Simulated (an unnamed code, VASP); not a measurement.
**One calculation of CuO, two programs**

Contents of INCAR:

```
SYSTEM = CuO
PREC     = Accurate       ! precision mode
ENCUT    = 600            ! plane-wave cutoff, eV
EDIFF    = 1E-7           ! SCF threshold, eV
ISMEAR   = -1             ! smearing method
SIGMA    = 0.05           ! smearing width, eV
LREAL    = .False.        ! projectors in reciprocal space
LASPH    = .True.         ! aspherical terms in the spheres
NELM     = 100            ! most SCF steps
ALGO     = Normal         ! electronic algorithm
ISIF     = 3              ! what is computed and relaxed
LWAVE    = .False.        ! write WAVECAR
LCHARG   = .False.        ! write CHGCAR
GGA      = CA             ! functional
IBRION   = 2              ! ionic algorithm
NSW      = 80             ! ionic steps
EDIFFG   = -0.005         ! ionic threshold
```

Contents of KPOINTS:

```
Automatic mesh
0
Gamma
  6 6 5
  0 0 0
```

The input POSCAR:

```
CuO
1.0
    3.4220509700      0.0000000000      0.0000000000
    0.0000000000      3.4220509700      0.0000000000
    0.0000000000      0.0000000000      4.2604614800
Cu O
2 2
Direct
    0.0000000000      0.5000000000      0.0000000000
    0.5000000000      0.0000000000      0.5000000000
    0.0000000000      0.0000000000      0.2500000000
    0.0000000000      0.0000000000      0.7500000000
```

The input input.yaml:

```yaml
crystal:
  lattice:
    - [3.42205097, 0.0, 0.0]
    - [0.0, 3.42205097, 0.0]
    - [0.0, 0.0, 4.26046148]
  atoms:
    - { symbol: Cu, position: [0.0, 0.5, 0.0] }
    - { symbol: Cu, position: [0.5, 0.0, 0.5] }
    - { symbol: O, position: [0.0, 0.0, 0.25] }
    - { symbol: O, position: [0.0, 0.0, 0.75] }
kpoints:
  mp_grid: { grid: [6, 6, 5] }
scf:
  occupations: { method: fermi_dirac, width: 0.05 }
hamiltonian:
  xc: lda
  pseudopotentials: { kind: all_electron, lapw: { basis_error: 0.002 } }
output:
  forces: true
  stress: true
relax:
  f_tol: 0.005
  max_steps: 60
  cell: {}
```

Alike in both runs: task relaxation of cell and atoms; functional LDA; k mesh 6 × 6 × 5; occupations fermi-dirac, width 0.05 eV; no spin polarisation.

|  | VASP | unnamed code |
| --- | --- | --- |
| version | VASP 6.6.1 | unnamed code |
| potentials or method | VASP PAW LDA potentials, release 64 (Cu, O), cutoff 600 eV | all-electron LAPW, scalar-relativistic |

The unnamed code gave:

- relaxed volume (Å³/atom): 10.28
- relaxed length of the cell vector where the two differ most in proportion (Å): 2.854

**Question.** Which values does VASP return?

**Answer.** Relaxed volume (Å³/atom): 10.32; relaxed length of the cell vector where the two differ most in proportion (Å): 2.860.

LDA's correlation is that of Perdew and Zunger in VASP and of Perdew and Wang (1992) in the unnamed code. The unnamed code ran all-electron here, and VASP with PAW potentials.

Noted on VASP's run: the volume moved by over 15 %. Noted on the unnamed code's run: the k mesh is thin for a metal, which can move the energy by tens of meV per atom; the volume moved by over 15 %.

Time and hardware:

|  | VASP | unnamed code |
| --- | --- | --- |
| wall time | not given | 65 s |
| run on | 1 core | 2 threads |
| processor | Intel Xeon 6975P-C (Granite Rapids) | Arm Neoverse V1 |
| launch command | `mpirun -np 1 vasp_std > vasp.out` | `dft run input.yaml --threads 2 --pin off --max-ram 6144MiB --backend cpu --events-out ev --progress --plain --runs-dir out` |

Each run was timed once on a host shared with other jobs, which can slow it. The unnamed code's time covers its whole relaxation, of 10 steps. The unnamed code was a development build.
